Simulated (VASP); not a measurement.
# Zn12O (a cell with a defect) in VASP: relaxation of the atoms with PBE

Aim: the relaxation of the atoms of Zn12O (a cell with a defect) with PBE.

Program: VASP 6.6.1. These are calculated values, not measurements. Logs are shortened: lines on timing, memory, paths and dates and some standing lists are left out, and cuts for length are marked.

### Step 1. The cell of the first run

The cell holds a defect, 13 atoms: a = 5.320 Å, b = 7.980 Å, c = 4.937 Å, α = 90.00°, β = 90.00°, γ = 120.00°.

### Step 2. Relaxation of the atoms, PBE

File INCAR:

```
ALGO = Normal
EDIFF = 1E-6
EDIFFG = -0.08
ENCUT = 520
GGA = PE
IBRION = 2
ISIF = 2
ISMEAR = -1
LASPH = T
LCHARG = F
LREAL = F
LUSENCCL = F
LWAVE = F
NELM = 100
NSW = 45
PREC = Accurate
SIGMA = 0.15
```

File KPOINTS:

```
k-points
0
Gamma
  2 2 2
```

File POSCAR:

```
Zn12O
1.0
    5.3200000000      0.0000000000      0.0000000000
   -3.9900000000      6.9108830000      0.0000000000
    0.0000000000      0.0000000000      4.9369600000
Zn O
12 1
Direct
    0.0000000000      0.0000000000      0.0000000000
    0.1666667000      0.2222222000      0.5000000000
    0.0000000000      0.3333333000      0.0000000000
    0.1666667000      0.5555556000      0.5000000000
    0.0000000000      0.6666667000      0.0000000000
    0.1666667000      0.8888889000      0.5000000000
    0.5000000000      0.0000000000      0.0000000000
    0.6666667000      0.2222222000      0.5000000000
    0.5000000000      0.3333333000      0.0000000000
    0.6666667000      0.5555556000      0.5000000000
    0.5000000000      0.6666667000      0.0000000000
    0.6666667000      0.8888889000      0.5000000000
    0.3527111000      0.7876153000      0.7546684000
```

Potentials or basis: VASP PAW PBE potentials, release 64 (Zn, O).

On the command line:

```
cat potpaw_PBE.64/Zn/POTCAR potpaw_PBE.64/O/POTCAR > POTCAR
mpirun -np 1 vasp_std > vasp.out
```

OUTCAR:

```text
EDIFF = 1E-6
   EDIFFG = -0.08
   ENCUT = 520
   GGA = PE
   IBRION = 2
   ISIF = 2
   ISMEAR = -1
   LASPH = T
   LREAL = F
   NELM = 100
   NSW = 45
   PREC = Accurate

 ion  position               nearest neighbor table
   1  0.000  0.000  0.000-   3 2.66   5 2.66   9 2.66  11 2.66   7 2.66   7 2.66  12 2.91  12 2.91
                             2 2.91   2 2.91   6 2.91   6 2.91
   2  0.167  0.222  0.500-   6 2.66  12 2.66   8 2.66   8 2.66  10 2.66   4 2.66   9 2.91   9 2.91
                             1 2.91   1 2.91   3 2.91   3 2.91
   3  0.000  0.333  0.000-   1 2.66   7 2.66   9 2.66   9 2.66  11 2.66   5 2.66   8 2.91   8 2.91
                             2 2.91   2 2.91   4 2.91   4 2.91
   4  0.167  0.556  0.500-  13 2.04   6 2.66  12 2.66  10 2.66  10 2.66   8 2.66   2 2.66  11 2.91
                            11 2.91   5 2.91   5 2.91   3 2.91   3 2.91
   5  0.000  0.667  0.000-  13 2.03   1 2.66   7 2.66  11 2.66  11 2.66   9 2.66   3 2.66  10 2.91
                            10 2.91   6 2.91   6 2.91   4 2.91   4 2.91
   6  0.167  0.889  0.500-  13 2.00   4 2.66   2 2.66   8 2.66  10 2.66  12 2.66  12 2.66   7 2.91
                             7 2.91   5 2.91   5 2.91   1 2.91   1 2.91
   7  0.500  0.000  0.000-  13 1.90  11 2.66   9 2.66   3 2.66   5 2.66   1 2.66   1 2.66   6 2.91
                             6 2.91   8 2.91   8 2.91  12 2.91  12 2.91
   8  0.667  0.222  0.500-  12 2.66   6 2.66   2 2.66   2 2.66   4 2.66  10 2.66   3 2.91   3 2.91
                             7 2.91   7 2.91   9 2.91   9 2.91
   9  0.500  0.333  0.000-   7 2.66   1 2.66   3 2.66   3 2.66   5 2.66  11 2.66   2 2.91   2 2.91
                             8 2.91   8 2.91  10 2.91  10 2.91
  10  0.667  0.556  0.500-  12 2.66   6 2.66   4 2.66   4 2.66   2 2.66   8 2.66   5 2.91   5 2.91
                            11 2.91  11 2.91   9 2.91   9 2.91
  11  0.500  0.667  0.000-  13 1.94   7 2.66   1 2.66   5 2.66   5 2.66   3 2.66   9 2.66   4 2.91
                             4 2.91  12 2.91  12 2.91  10 2.91  10 2.91
  12  0.667  0.889  0.500-  13 1.92  10 2.66   8 2.66   2 2.66   4 2.66   6 2.66   6 2.66   1 2.91
                             1 2.91  11 2.91  11 2.91   7 2.91   7 2.91
  13  0.353  0.788  0.755-   7 1.90  12 1.92  11 1.94   6 2.00   5 2.03   4 2.04

  LATTYP: Found a simple monoclinic cell.
 ALAT       =     5.3200000000
 B/A-ratio  =     0.9280000000
 C/A-ratio  =     1.3228757068
 COS(beta)  =    -0.1889822292

  Lattice vectors:

 A1 = (   5.3200000000,   0.0000000000,   0.0000000000)
 A2 = (   0.0000000000,   0.0000000000,   4.9369600000)
 A3 = (  -1.3300000000,  -6.9108830000,   0.0000000000)

Analysis of symmetry for initial positions (statically):
=====================================================================
 Subroutine PRICEL returns:
 Original cell was already a primitive cell.

 Routine SETGRP: Setting up the symmetry group for a
 simple monoclinic supercell.

 Subroutine GETGRP returns: Found  1 space group operations
 (whereof  1 operations were pure point group operations)
 out of a pool of  4 trial point group operations.

The static configuration has the point symmetry C_1 .

Analysis of symmetry for dynamics (positions and initial velocities):
=====================================================================
 Subroutine PRICEL returns:
 Original cell was already a primitive cell.

 Routine SETGRP: Setting up the symmetry group for a
 simple monoclinic supercell.

 Subroutine GETGRP returns: Found  1 space group operations
 (whereof  1 operations were pure point group operations)
 out of a pool of  4 trial point group operations.

The dynamic configuration has the point symmetry C_1 .

 Subroutine INISYM returns: Found  1 space group operations
 (whereof  1 operations are pure point group operations),
 and found     1 'primitive' translations

----------------------------------------------------------------------------------------

                                     Primitive cell

  volume of cell :     181.5118

  direct lattice vectors                    reciprocal lattice vectors
     5.320000000  0.000000000  0.000000000     0.187969925  0.108524482 -0.000000000
    -3.990000000  6.910883000  0.000000000     0.000000000  0.144699310  0.000000000
     0.000000000  0.000000000  4.936960000     0.000000000 -0.000000000  0.202553798

  length of vectors
     5.320000000  7.980000241  4.936960000     0.217048971  0.144699310  0.202553798

  position of ions in fractional coordinates (direct lattice)
     0.000000000  0.000000000  0.000000000
     0.166666700  0.222222200  0.500000000
     0.000000000  0.333333300  0.000000000
     0.166666700  0.555555600  0.500000000
     0.000000000  0.666666700  0.000000000
     0.166666700  0.888888900  0.500000000
     0.500000000  0.000000000  0.000000000
     0.666666700  0.222222200  0.500000000
     0.500000000  0.333333300  0.000000000
     0.666666700  0.555555600  0.500000000
     0.500000000  0.666666700  0.000000000
     0.666666700  0.888888900  0.500000000
     0.352711100  0.787615300  0.754668400

  ion indices of the primitive-cell ions
   primitive index   ion index
                 1           1
                 2           2
                 3           3
                 4           4
                 5           5
                 6           6
                 7           7
                 8           8
                 9           9
                10          10
                11          11
                12          12
                13          13

----------------------------------------------------------------------------------------

 KPOINTS: k-points

Automatic generation of k-mesh.
 Grid dimensions read from file:
 generate k-points for:    2    2    2

 Generating k-lattice:

  Cartesian coordinates                     Fractional coordinates (reciprocal lattice)
     0.093984962  0.054262241 -0.000000000     0.500000000  0.000000000  0.000000000
     0.000000000  0.072349655  0.000000000     0.000000000  0.500000000  0.000000000
     0.000000000 -0.000000000  0.101276899     0.000000000  0.000000000  0.500000000

  Length of vectors
     0.108524486  0.072349655  0.101276899

  Shift w.r.t. Gamma in fractional coordinates (k-lattice)
     0.000000000  0.000000000  0.000000000

 Subroutine IBZKPT returns following result:
 ===========================================

 Found      8 irreducible k-points:

 Following reciprocal coordinates:
            Coordinates               Weight
  0.000000  0.000000  0.000000      1.000000
  0.500000  0.000000  0.000000      1.000000
  0.000000  0.500000  0.000000      1.000000
  0.500000  0.500000  0.000000      1.000000
  0.000000  0.000000  0.500000      1.000000
  0.500000  0.000000  0.500000      1.000000
  0.000000  0.500000  0.500000      1.000000
  0.500000  0.500000  0.500000      1.000000
   k-points           NKPTS =      8   k-points in BZ     NKDIM =      8   number of bands    NBANDS=     90
   number of dos      NEDOS =    301   number of ions     NIONS =     13
   total plane-waves  NPLWV =  96000
   dimension x,y,z NGX =    40 NGY =   60 NGZ =   40
   dimension x,y,z NGXF=    80 NGYF=  120 NGZF=   80
   ions per type =              12   1
   NGX,Y,Z   is equivalent  to a cutoff of  12.50, 12.50, 13.47 a.u.
   NGXF,Y,Z  is equivalent  to a cutoff of  25.00, 25.00, 26.94 a.u.
 SYSTEM =  unknown system
   PREC   = accura    normal or accurate (medium, high low for compatibility)
   ISTART =      0    job   : 0-new  1-cont  2-samecut
   ICHARG =      2    charge: 1-file 2-atom 10-const
   ISPIN  =      1    spin polarized calculation?
   LNONCOLLINEAR =      F non collinear calculations
   LSORBIT =      F    spin-orbit coupling
   LASPH  =      T    aspherical Exc in radial PAW
   ENCUT  =  520.0 eV  38.22 Ry    6.18 a.u.   9.89 14.84  9.18*2*pi/ulx,y,z
   NELM   =    100;   NELMIN=  2; NELMDL= -5     # of ELM steps
   EDIFF  = 0.1E-05   stopping-criterion for ELM
   LREAL  =      F    real-space projection
   EDIFFG = -.8E-01   stopping-criterion for IOM
   NSW    =     45    number of steps for IOM
   IBRION =      2    ionic relax: 0-MD 1-quasi-New 2-CG
   NFREE  =      1    steps in history (QN), initial steepest desc. (CG)
   ISIF   =      2    stress and relaxation
   ISYM   =      2    0-nonsym 1-usesym 2-fastsym
   POTIM  = 0.5000    time-step for ionic-motion
   TEBEG  =    0.0;   TEEND  =   0.0 temperature during run
   PSTRESS=    0.0 pullay stress
   NELECT =     150.0000    total number of electrons
   NUPDOWN=      -1.0000    fix difference up-down
   EMIN   =  10.00;   EMAX   =-10.00  energy-range for DOS
   EFERMI =   0.00;   METHOD = LEGACY
   ISMEAR =    -1;   SIGMA  =   0.15  broadening in eV -4-tet -1-fermi 0-gaus
   EFERMI_NEDOS =   21; number of points for ismear=-14 and -15
   IALGO  =     38    algorithm
   IMIX   =      4    mixing-type and parameters
     AMIX     =   0.40;   BMIX     =  1.00
     AMIX_MAG =   1.60;   BMIX_MAG =  1.00
  volume/ion in A,a.u.               =      13.96        94.22
  Fermi-wavevector in a.u.,A,eV,Ry     =   1.536280  2.903148 32.111867  2.360156
  Thomas-Fermi vector in A             =   2.642951
   LORBIT       =      0    0 simple, 1 ext, 2 COOP (PROOUT), +10 PAW based schemes
   GGA     = PE    functional components
   LHFCALC =     F    Hartree Fock is set to
   AEXX    =    0.0000 exact exchange contribution
   IVDW    =     0    specifies the selected vdW correction
   LEPSILON=     F    determine dielectric tensor
   LRPA    =     F    only Hartree local field effects (RPA)
 conjugate gradient relaxation of ions
 non-spin polarized calculation
  energy-cutoff  :      520.00
  volume of cell :      181.51
 maximum number of plane-waves:      4912
 NGX is ok and might be reduce to    40

--------------------------------------- Ionic step        1  -------------------------------------------

 number of electron     150.0000015 magnetization

 Free energy of the ion-electron system (eV)
  ---------------------------------------------------
  ext. energy  EPLUGINS =         0.00000000
  ---------------------------------------------------
  free energy    TOTEN  =       -18.01313534 eV

  energy without entropy =      -17.72600425  energy(sigma->0) =      -17.86956979

------------------------ aborting loop because EDIFF is reached ----------------------------------------

  FORCE on cell =-STRESS in cart. coord.  units (eV):
  Direction    XX          YY          ZZ          XY          YZ          ZX
  --------------------------------------------------------------------------------------
  -------------------------------------------------------------------------------------
  Total       12.4610073      8.3909401     15.3670831      1.3433769      0.6136071      0.1533556
  in kB      109.9914557     74.0655792    135.6429548     11.8577881      5.4162188      1.3536472
  external PRESSURE =     106.5666633 kB  Pullay stress =       0.0000000 kB
[... 361 lines left out ...]
  energy  without entropy=      -19.1728839169  energy(sigma->0) =      -19.29640059

--------------------------------------- Ionic step        9  -------------------------------------------

 number of electron     149.9999996 magnetization

 Free energy of the ion-electron system (eV)
  ---------------------------------------------------
  ext. energy  EPLUGINS =         0.00000000
  ---------------------------------------------------
  free energy    TOTEN  =       -19.42609661 eV

  energy without entropy =      -19.17457589  energy(sigma->0) =      -19.30033625

 E-fermi :   3.2058     XC(G=0): -11.7730

 val. band max:        3.1223629287   @ k =   0.5000   0.5000   0.5000
 cond. band min:       3.2385724632   @ k =   0.5000   0.5000   0.0000
 fundamental gap:      0.1162095345
 Fermi energy:         3.2057814974

 k-point     1 :       0.0000    0.0000    0.0000
  band No.  band energies     occupation
      1     -15.8276      2.00000
      2      -6.8045      2.00000
      3      -5.4766      2.00000
      4      -5.2266      2.00000
      5      -5.0315      2.00000
      6      -5.0172      2.00000
[... 709 lines left out ...]
     86       8.9903      0.00000
     87       9.2552      0.00000
 [bands above 87 left out]

------------------------ aborting loop because EDIFF is reached ----------------------------------------

  FORCE on cell =-STRESS in cart. coord.  units (eV):
  Direction    XX          YY          ZZ          XY          YZ          ZX
  --------------------------------------------------------------------------------------
  -------------------------------------------------------------------------------------
  Total        7.6336505      4.7254654     10.4370858      1.6171472      0.3959887      0.0596400
  in kB       67.3810960     41.7109797     92.1266020     14.2743177      3.4953333      0.5264330
  external PRESSURE =      67.0728926 kB  Pullay stress =       0.0000000 kB
[... 28 lines left out ...]
  FREE ENERGIE OF THE ION-ELECTRON SYSTEM (eV)
  ---------------------------------------------------
  free  energy   TOTEN  =       -19.4260966076 eV

  energy  without entropy=      -19.1745758924  energy(sigma->0) =      -19.30033625

 reached required accuracy - stopping structural energy minimisation
```

Run time: 10 min. Hardware: 1 × NVIDIA H100 80GB with 1 thread of AMD EPYC 7R13 (Zen 3), shared host; peak memory 1.4 GiB.

Results:

* Free energy: -19.4261 eV
* Energy gained by relaxing: 108.7 meV/atom
* Ionic steps: 9
* Pressure after relaxing: 6.7 GPa
* Largest force after relaxing: 0.073 eV/Å
* Band gap on the k mesh: zero (bands 75 and 76 overlap by 1.09 eV)

Forces on the atoms (eV/Å):
```
Zn   0.009  0.004  0.003
Zn  -0.005 -0.003  0.033
Zn  -0.008  0.010 -0.056
Zn   0.014 -0.020 -0.022
Zn  -0.014  0.016 -0.048
Zn  -0.002 -0.035  0.011
Zn  -0.003  0.030  0.009
Zn   0.017 -0.003  0.046
Zn   0.002  0.020 -0.029
Zn  -0.008 -0.013  0.011
Zn   0.011  0.023 -0.021
Zn   0.018 -0.008  0.070
O   -0.029 -0.022 -0.006
```

Stress tensor (GPa, compression positive):
```
6.74 1.43 0.05
1.43 4.17 0.35
0.05 0.35 9.21
```

Step by step:
```csv
step,energy change (eV),largest force (eV/Å),pressure (GPa)
1,0.0000,3.1746,10.66
2,-1.1829,0.7335,7.29
3,-1.2493,0.5740,7.00
4,-1.2500,0.5358,6.98
5,-1.3246,0.3637,6.75
6,-1.3792,0.2530,6.74
7,-1.3975,0.1769,6.76
8,-1.4068,0.1365,6.71
9,-1.4130,0.0729,6.71
```

Final structure:
```
Zn O
1.0
     5.32000    0.00000    0.00000
    -3.99000    6.91088    0.00000
     0.00000    0.00000    4.93696
Zn O
12 1
Direct
  0.01057 0.01351 0.00711
  0.17153 0.22457 0.50477
  0.99816 0.33032 0.99069
  0.15238 0.53914 0.46416
  0.98068 0.65359 0.03110
  0.16066 0.89551 0.46058
  0.51568 0.01829 0.03945
  0.67016 0.22656 0.50874
  0.49709 0.33199 0.99614
  0.65865 0.54320 0.49280
  0.50646 0.65931 0.04184
  0.68849 0.90217 0.46535
  0.34220 0.78281 0.75195
```

Levels at points of the mesh, in eV from the Fermi level:
```csv
k point,band 73,band 74,band 75,band 76,band 77,band 78
"(0.00, 0.00, 0.00)",-1.08,-0.63,0.33,0.78,0.96,1.53
"(0.50, 0.00, 0.00)",-1.02,-0.57,-0.26,0.24,0.28,1.34
"(0.00, 0.50, 0.00)",-1.53,-0.64,-0.28,-0.12,1.06,1.25
"(0.50, 0.50, 0.00)",-0.75,-0.39,0.03,0.73,1.43,1.70
"(0.00, 0.00, 0.50)",-1.94,-1.01,-0.69,-0.51,1.21,2.06
"(0.50, 0.00, 0.50)",-0.85,-0.22,0.57,1.07,1.86,2.15
"(0.00, 0.50, 0.50)",-1.49,-1.14,-0.80,-0.43,0.33,1.28
"(0.50, 0.50, 0.50)",-1.51,-1.08,-0.08,0.07,4.26,4.43
```

Caveat: the k points lie up to 0.64 Å⁻¹ apart, too coarse for converged energies and pressures of a metal; the relaxation stopped at a loose force limit of 0.08 eV/Å, so its end isn't a converged minimum.

The gap in the log of VASP goes by the Fermi energy; the results here count the filled bands.